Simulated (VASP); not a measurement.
# SiC in VASP: single point with LDA

Aim: the single point of SiC with LDA.

Everything below comes from runs of VASP 6.6.1. Logs are shortened: lines on timing, memory, paths and dates and some standing lists are left out, and cuts for length are marked.

### Step 1. The cell of the first run

The cell holds a slab with vacuum, 8 atoms: a = 6.007 Å, b = 6.007 Å, c = 21.340 Å, α = 90.00°, β = 90.00°, γ = 120.00°.

### Step 2. Single point, LDA

Input file INCAR:

```
SYSTEM = SiC
  PREC = Accurate
  ENCUT = 520
  EDIFF = 1E-6
  ISMEAR = 0
  SIGMA = 0.04
  LREAL = .FALSE.
  LASPH = .TRUE.
  NELM = 120
  ALGO = Normal
  ISIF = 2
  LWAVE = .FALSE.
  LCHARG = .FALSE.
  LDIPOL = .TRUE.
  IDIPOL = 3
  DIPOL = 0.5 0.5 0.655
  GGA = CA
  NBANDS = 26
  GGA_COMPAT = .FALSE.
  NELMDL = -8
```

Input file KPOINTS:

```
Automatic mesh
0
G
  6 6 1
  0 0 0
```

Input file POSCAR:

```
SiC
1.0
    0.0000000290      6.0072659192      0.0000000000
   -5.2024449079     -3.0036329345      0.0000000000
    0.0000000000      0.0000000000     21.3400000000
Si C
4 4
Direct
    0.1666666667      0.3333333333      0.6543300695
    0.1641090493      0.8322939681      0.6542849183
    0.6654620936      0.3335114566      0.6561764519
    0.6656398668      0.8348840598      0.6542576864
    0.3321168248      0.1652508389      0.6571499804
    0.3321405877      0.6668260210      0.6533577412
    0.8337032658      0.1684154245      0.6571238610
    0.8305718319      0.6668520857      0.6570406633
```

Potentials or basis: VASP PAW LDA potentials, release 64 (Si, C).

Run with:

```
> cat potpaw_LDA.64/Si/POTCAR potpaw_LDA.64/C/POTCAR > POTCAR
> mpirun -np 1 vasp_std > vasp.out
```

OUTCAR:

```text
SYSTEM = SiC
   PREC = Accurate
   ENCUT = 520
   EDIFF = 1E-6
   ISMEAR = 0
   LREAL = .FALSE.
   LASPH = .TRUE.
   NELM = 120
   ISIF = 2
   GGA = CA
   NELMDL = -8

 ion  position               nearest neighbor table
   1  0.167  0.333  0.654-   7 1.73   6 1.74   5 1.74   3 3.00   4 3.00   2 3.00   2 3.01   4 3.01
                             3 3.01
   2  0.164  0.832  0.654-   5 1.73   6 1.74   8 1.74   3 3.00   1 3.00   4 3.00   4 3.01   1 3.01
                             3 3.01
   3  0.665  0.334  0.656-   8 1.73   7 1.73   5 1.73   1 3.00   2 3.00   4 3.00   4 3.01   2 3.01
                             1 3.01
   4  0.666  0.835  0.654-   8 1.73   6 1.74   7 1.74   3 3.00   1 3.00   2 3.00   2 3.01   1 3.01
                             3 3.01
   5  0.332  0.165  0.657-   2 1.73   3 1.73   1 1.74
   6  0.332  0.667  0.653-   1 1.74   4 1.74   2 1.74
   7  0.834  0.168  0.657-   1 1.73   3 1.73   4 1.74
   8  0.831  0.667  0.657-   4 1.73   3 1.73   2 1.74

  LATTYP: Found a hexagonal cell.
 ALAT       =     6.0072659192
 C/A-ratio  =     3.5523648007

  Lattice vectors:

 A1 = (   0.0000000290,   6.0072659192,   0.0000000000)
 A2 = (  -5.2024449079,  -3.0036329345,   0.0000000000)
 A3 = (   0.0000000000,   0.0000000000,  21.3400000000)

Analysis of symmetry for initial positions (statically):
=====================================================================
 Subroutine PRICEL returns:
 Original cell was already a primitive cell.

 Routine SETGRP: Setting up the symmetry group for a
 hexagonal supercell.

 Subroutine GETGRP returns: Found  1 space group operations
 (whereof  1 operations were pure point group operations)
 out of a pool of 24 trial point group operations.

The static configuration has the point symmetry C_1 .

Analysis of symmetry for dynamics (positions and initial velocities):
=====================================================================
 Subroutine PRICEL returns:
 Original cell was already a primitive cell.

 Routine SETGRP: Setting up the symmetry group for a
 hexagonal supercell.

 Subroutine GETGRP returns: Found  1 space group operations
 (whereof  1 operations were pure point group operations)
 out of a pool of 24 trial point group operations.

The dynamic configuration has the point symmetry C_1 .

 Subroutine INISYM returns: Found  1 space group operations
 (whereof  1 operations are pure point group operations),
 and found     1 'primitive' translations

----------------------------------------------------------------------------------------

                                     Primitive cell

  volume of cell :     666.9277

  direct lattice vectors                    reciprocal lattice vectors
     0.000000029  6.007265919  0.000000000    -0.096108658  0.166465080  0.000000000
    -5.202444908 -3.003632935  0.000000000    -0.192217317  0.000000001  0.000000000
     0.000000000  0.000000000 21.340000000     0.000000000  0.000000000  0.046860356

  length of vectors
     6.007265919  6.007265919 21.340000000     0.192217317  0.192217317  0.046860356

  position of ions in fractional coordinates (direct lattice)
     0.166666667  0.333333333  0.654330069
     0.164109049  0.832293968  0.654284918
     0.665462094  0.333511457  0.656176452
     0.665639867  0.834884060  0.654257686
     0.332116825  0.165250839  0.657149980
     0.332140588  0.666826021  0.653357741
     0.833703266  0.168415424  0.657123861
     0.830571832  0.666852086  0.657040663

  ion indices of the primitive-cell ions
   primitive index   ion index
                 1           1
                 2           2
                 3           3
                 4           4
                 5           5
                 6           6
                 7           7
                 8           8

----------------------------------------------------------------------------------------

 KPOINTS: Automatic mesh

Automatic generation of k-mesh.
 Grid dimensions read from file:
 generate k-points for:    6    6    1

 Generating k-lattice:

  Cartesian coordinates                     Fractional coordinates (reciprocal lattice)
    -0.016018110  0.027744180  0.000000000     0.166666667  0.000000000  0.000000000
    -0.032036220  0.000000000  0.000000000     0.000000000  0.166666667  0.000000000
     0.000000000  0.000000000  0.046860356     0.000000000  0.000000000  1.000000000

  Length of vectors
     0.032036220  0.032036220  0.046860356

  Shift w.r.t. Gamma in fractional coordinates (k-lattice)
     0.000000000  0.000000000  0.000000000

 Subroutine IBZKPT returns following result:
 ===========================================

 Found     20 irreducible k-points:

 Following reciprocal coordinates:
            Coordinates               Weight
  0.000000  0.000000  0.000000      1.000000
  0.166667 -0.000000  0.000000      2.000000
  0.000000  0.166667  0.000000      2.000000
 -0.166667  0.166667  0.000000      2.000000
  0.333333 -0.000000  0.000000      2.000000
 -0.000000  0.333333  0.000000      2.000000
[... 12 lines left out ...]
  0.500000 -0.166667  0.000000      2.000000
  0.333333  0.333333  0.000000      2.000000
   k-points           NKPTS =     20   k-points in BZ     NKDIM =     20   number of bands    NBANDS=     26
   number of dos      NEDOS =    301   number of ions     NIONS =      8
   total plane-waves  NPLWV = 368640
   dimension x,y,z NGX =    48 NGY =   48 NGZ =  160
   dimension x,y,z NGXF=    96 NGYF=   96 NGZF=  320
   ions per type =               4   4
   NGX,Y,Z   is equivalent  to a cutoff of  13.28, 13.28, 12.46 a.u.
   NGXF,Y,Z  is equivalent  to a cutoff of  26.57, 26.57, 24.93 a.u.
 SYSTEM =  SiC
   PREC   = accura    normal or accurate (medium, high low for compatibility)
   ISTART =      0    job   : 0-new  1-cont  2-samecut
   ICHARG =      2    charge: 1-file 2-atom 10-const
   ISPIN  =      1    spin polarized calculation?
   LNONCOLLINEAR =      F non collinear calculations
   LSORBIT =      F    spin-orbit coupling
   LASPH  =      T    aspherical Exc in radial PAW
   ENCUT  =  520.0 eV  38.22 Ry    6.18 a.u.  11.17 11.17 39.68*2*pi/ulx,y,z
   NELM   =    120;   NELMIN=  2; NELMDL= -8     # of ELM steps
   EDIFF  = 0.1E-05   stopping-criterion for ELM
   LREAL  =      F    real-space projection
   EDIFFG = 0.1E-04   stopping-criterion for IOM
   NSW    =      0    number of steps for IOM
   IBRION =     -1    ionic relax: 0-MD 1-quasi-New 2-CG
   NFREE  =      0    steps in history (QN), initial steepest desc. (CG)
   ISIF   =      2    stress and relaxation
   ISYM   =      2    0-nonsym 1-usesym 2-fastsym
   POTIM  = 0.5000    time-step for ionic-motion
   TEBEG  =    0.0;   TEEND  =   0.0 temperature during run
   PSTRESS=    0.0 pullay stress
   NELECT =      32.0000    total number of electrons
   NUPDOWN=      -1.0000    fix difference up-down
   EMIN   =  10.00;   EMAX   =-10.00  energy-range for DOS
   EFERMI =   0.00;   METHOD = LEGACY
   ISMEAR =     0;   SIGMA  =   0.04  broadening in eV -4-tet -1-fermi 0-gaus
   EFERMI_NEDOS =   21; number of points for ismear=-14 and -15
   IALGO  =     38    algorithm
   IMIX   =      4    mixing-type and parameters
     AMIX     =   0.40;   BMIX     =  1.00
     AMIX_MAG =   1.60;   BMIX_MAG =  1.00
  volume/ion in A,a.u.               =      83.37       562.58
  Fermi-wavevector in a.u.,A,eV,Ry     =   0.594883  1.124167  4.814916  0.353886
  Thomas-Fermi vector in A             =   1.644636
   LORBIT       =      0    0 simple, 1 ext, 2 COOP (PROOUT), +10 PAW based schemes
   GGA     = CA    functional components
   LHFCALC =     F    Hartree Fock is set to
   AEXX    =    0.0000 exact exchange contribution
   IVDW    =     0    specifies the selected vdW correction
   LEPSILON=     F    determine dielectric tensor
   LRPA    =     F    only Hartree local field effects (RPA)
 non-spin polarized calculation
 Gauss-broadening in eV      SIGMA  =   0.04
  energy-cutoff  :      520.00
  volume of cell :      666.93
 maximum number of plane-waves:     17995
 NGX is ok and might be reduce to    48
   NGX = 23   NGY = 23   NGZ = 79

 dipolmoment           0.000000      0.000000     -0.000002 electrons x Angstroem

 number of electron      31.9999998 magnetization

 dipolmoment           0.000000      0.000000      0.030387 electrons x Angstroem

 Free energy of the ion-electron system (eV)
  ---------------------------------------------------
  ext. energy  EPLUGINS =         0.00000000
  ---------------------------------------------------
  free energy    TOTEN  =       -61.14608614 eV

  energy without entropy =      -61.14608614  energy(sigma->0) =      -61.14608614

 E-fermi :  -3.3988     XC(G=0):  -2.1285

 val. band max:       -3.6189463295   @ k =   0.3333   0.3333   0.0000
 cond. band min:      -0.9973080300   @ k =   0.0000   0.0000   0.0000
 fundamental gap:      2.6216382995
 Fermi energy:        -3.3987910315

 k-point     1 :       0.0000    0.0000    0.0000
  band No.  band energies     occupation
      1     -17.5371      2.00000
      2     -14.2809      2.00000
      3     -14.2809      2.00000
      4     -14.2769      2.00000
      5     -11.6509      2.00000
      6     -11.6440      2.00000
[... 18 lines left out ...]
     25       1.6623      0.00000
     26       2.4818      0.00000

 k-point     2 :       0.1667   -0.0000    0.0000
  band No.  band energies     occupation
      1     -17.4146      2.00000
      2     -14.7935      2.00000
      3     -14.3666      2.00000
      4     -14.3594      2.00000
      5     -11.3788      2.00000
      6     -11.3682      2.00000
[... 18 lines left out ...]
     25       1.8169      0.00000
[... 492 lines left out ...]
     25       2.7351      0.00000
     26       3.0517      0.00000

 k-point    20 :       0.3333    0.3333    0.0000
  band No.  band energies     occupation
      1     -16.1150      2.00000
      2     -16.1134      2.00000
      3     -16.1087      2.00000
      4     -13.6260      2.00000
      5     -10.8184      2.00000
      6      -9.5290      2.00000
[... 18 lines left out ...]
     25       3.2565      0.00000
     26       3.2577      0.00000

------------------------ aborting loop because EDIFF is reached ----------------------------------------

 vacuum level on the upper side and lower side of the slab       (xc-potential included)        -0.074        -0.246

  FORCE on cell =-STRESS in cart. coord.  units (eV):
  Direction    XX          YY          ZZ          XY          YZ          ZX
  --------------------------------------------------------------------------------------
  -------------------------------------------------------------------------------------
  Total       11.0321440     11.0352935     -0.0579605      0.0000105     -0.0001171      0.0000572
  in kB       26.5027991     26.5103652     -0.1392401      0.0000252     -0.0002813      0.0001373
  external PRESSURE =      17.6246414 kB  Pullay stress =       0.0000000 kB

 VOLUME and BASIS-vectors are now :
 -----------------------------------------------------------------------------
  energy-cutoff  :      520.00
  volume of cell :      666.93
      direct lattice vectors                 reciprocal lattice vectors
     0.000000029  6.007265919  0.000000000    -0.096108658  0.166465080  0.000000000
    -5.202444908 -3.003632935  0.000000000    -0.192217317  0.000000001  0.000000000
     0.000000000  0.000000000 21.340000000     0.000000000  0.000000000  0.046860356

 POSITION                                       TOTAL-FORCE (eV/Angst)
 -----------------------------------------------------------------------------------
     -1.73415      0.00000     13.96340        -0.022388      0.025988      0.203433
     -4.32996     -1.51406     13.96244         0.033164      0.006754      0.207191
     -1.73507      2.99586     14.00281         0.000552     -0.000755      0.055526
     -4.34344      1.49099     13.96186        -0.011334     -0.032533      0.210379
     -0.85971      1.49876     14.02358        -0.097900     -0.066210     -0.180087
     -3.46913     -0.00764     13.94265        -0.001040     -0.000658     -0.136741
     -0.87617      4.50242     14.02302         0.108169     -0.050332     -0.180297
     -3.46926      2.98649     14.02125        -0.009222      0.117746     -0.179405
 -----------------------------------------------------------------------------------
    total drift:                               -0.000040     -0.000402      0.000017

  FREE ENERGIE OF THE ION-ELECTRON SYSTEM (eV)
  ---------------------------------------------------
  free  energy   TOTEN  =       -61.1460861392 eV

  energy  without entropy=      -61.1460861392  energy(sigma->0) =      -61.14608614

 vacuum level on the upper side and lower side of the slab         1.598         1.421
```

It took 9.9 min on 1 thread of Oxide Virtual Turin-like, shared host; peak memory 0.66 GiB.

Results:

* Free energy: -61.1461 eV
* Largest force: 0.216 eV/Å
* Band gap on the k mesh: 2.62 eV

Forces on the atoms (eV/Å):
```
Si  -0.022  0.026  0.203
Si   0.033  0.007  0.207
Si   0.001 -0.001  0.056
Si  -0.011 -0.033  0.210
C   -0.098 -0.066 -0.180
C   -0.001 -0.001 -0.137
C    0.108 -0.050 -0.180
C   -0.009  0.118 -0.179
```
